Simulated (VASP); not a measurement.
Set up this calculation in VASP 6.6.1, as the native input.

```yaml
Task: single point
Functional: PBE
Potentials_or_basis: VASP PAW PBE potentials, release 64 (Cs_sv, Br)
Cutoff: 500 eV
k_mesh: 6 × 6 × 6
Occupations: gaussian, width 0.02 eV
Spin: no spin polarisation
Dipole_correction: no
Further_INCAR_settings: ALGO = Normal; EDIFF = 1e-06; NBANDS = 15
```

The structure of CsBr lies in POSCAR:

```
CsBr
1.0
    4.4753970287      0.0000000000      0.0000000000
    0.0000000000      4.4753970287      0.0000000000
    0.0000000000      0.0000000000      4.4753970287
Cs Br
1 1
Direct
    0.0000000000      0.0000000000      0.0000000000
    0.5000000000      0.5000000000      0.5000000000
```

This cell differs from its parent crystal: volume scaled by 1.06.

The input as run:

INCAR

```
ALGO = Normal
EDIFF = 1E-6
ENCUT = 500
GGA = PE
GGA_COMPAT = F
ISIF = 2
ISMEAR = 0
LASPH = T
LCHARG = F
LREAL = F
LWAVE = F
NBANDS = 15
NELM = 120
PREC = Accurate
SIGMA = 0.02
```

KPOINTS

```
k-points
0
Gamma
  6 6 6
```

Potentials or basis: VASP PAW PBE potentials, release 64 (Cs_sv, Br).

The run is started by

```sh
$ cat potpaw_PBE.64/Cs_sv/POTCAR potpaw_PBE.64/Br/POTCAR > POTCAR
$ mpirun -np 1 vasp_std > vasp.out
```

Results of the run:

* Pressure: -0.6 GPa
* Band gap on the k mesh: 4.04 eV, indirect (least direct gap 4.08 eV)

Caveat: spin-orbit coupling is left out, which moves the levels of the heavy elements.

Wall time 10 s on 1 thread of Intel(R) Xeon(R) 6975P-C (Granite Rapids), with other jobs on the host, peak memory 0.21 GiB.
